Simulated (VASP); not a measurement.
A run of VASP 6.6.1 is set up as follows.

INCAR

```
PREC     = Accurate       # precision mode
ENCUT    = 600            # plane-wave cutoff, eV
EDIFF    = 1E-6           # SCF threshold, eV
ISMEAR   = 0              # smearing method
SIGMA    = 0.15           # smearing width, eV
LREAL    = F              # projectors in reciprocal space
LASPH    = T              # aspherical terms in the spheres
NELM     = 120            # most SCF steps
ALGO     = Normal         # electronic algorithm
ISIF     = 2              # what is computed and relaxed
LWAVE    = F              # write WAVECAR
LCHARG   = T              # write CHGCAR
GGA      = PE             # functional
LELF     = T              # ELF
LVHAR    = T            
NBANDS   = 30             # bands
GGA_COMPAT= F
```

Contents of KPOINTS:

```
Automatic mesh
0
Gamma
  3 3 2
```

File POSCAR:

```
Na3AlO3
1.0
    5.1706369806     -0.0000000033      0.0000000000
   -2.5853184874      4.4779029806      0.0000000000
    0.0000000000      0.0000000000      4.4828960367
Na Al O
3 1 3
Direct
    0.3333333333      0.6666666667      0.0000000000
    0.6666666667      0.3333333333      0.0000000000
    0.0000000000      0.0000000000      0.5000000000
    0.0000000000      0.0000000000      0.0000000000
    0.5000000000      0.0000000000      0.5000000000
    0.0000000000      0.5000000000      0.5000000000
    0.5000000000      0.5000000000      0.5000000000
```

Potentials or basis: VASP PAW PBE potentials, release 64 (Na_pv, Al, O).

Launch:

```bash
$ cat potpaw_PBE.64/Na_pv/POTCAR potpaw_PBE.64/Al/POTCAR potpaw_PBE.64/O/POTCAR > POTCAR
$ mpirun -np 1 vasp_std > vasp.out
```

Problem. Estimate the pressure.

Solution. 0.2 GPa.

Problem. Predict the band gap on the k mesh.

Solution. Zero (bands 21 and 22 overlap by 0.46 eV).

Stress tensor (GPa, compression positive):
```
0.33 0.00 0.00
0.00 0.33 0.00
0.00 0.00 0.03
```

Caveat: the k points lie up to 0.70 Å⁻¹ apart; semilocal functionals underestimate gaps, and a narrow one can read as zero.

Run time: the PBE single point behind this (7 atoms in its input) needed 38 s (wall time) on one MPI rank of Intel Xeon (Emerald Rapids). The host was shared with other jobs, which can slow a run.
